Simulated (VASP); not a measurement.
Input of a VASP 6.6.1 run:

INCAR

```
PREC = Accurate
ENCUT = 500
EDIFF = 1E-6
ISMEAR = 0
SIGMA = 0.05
LREAL = F
LASPH = T
NELM = 200
ALGO = Normal
ISIF = 2
LWAVE = F
LCHARG = T
ISPIN = 2
MAGMOM = 0.63 0
LORBIT = 11
LMAXMIX = 6
GGA = PS
LELF = T
LVHAR = T
NBANDS = 20
GGA_COMPAT = F
```

KPOINTS

```
regular mesh
0
Gamma
  6 6 6
```

The input POSCAR:

```
PaS
1.0
    0.0000000000      2.8854811833      2.8854811833
    2.8854811833      0.0000000000      2.8854811833
    2.8854811833      2.8854811833      0.0000000000
Pa S
1 1
Direct
    0.5000000000      0.5000000000      0.5000000000
    0.0000000000      0.0000000000      0.0000000000
```

Potentials or basis: VASP PAW PBE potentials, release 64 (Pa, S).

Run with:

```sh
$ cat potpaw_PBE.64/Pa/POTCAR potpaw_PBE.64/S/POTCAR > POTCAR
$ mpirun -np 1 vasp_std > vasp.out
```

(1) What does it give for the net moment?

(2) Estimate the pressure.

(3) Predict the site moments.

Results:

(1) 0.50 μB per cell.

(2) -18.0 GPa.

(3) Pa +0.43; S -0.01 μB.

Caveat: the cell stands under tension; a moment this small can come from the mesh or the smearing; the PAW data sets were made with another functional, which shifts forces and pressure a little.

The PBEsol single point behind this (2 atoms in its input) took 79 s of wall time on one MPI rank of Intel Xeon 8259CL. The host was shared with other jobs, which can slow a run.
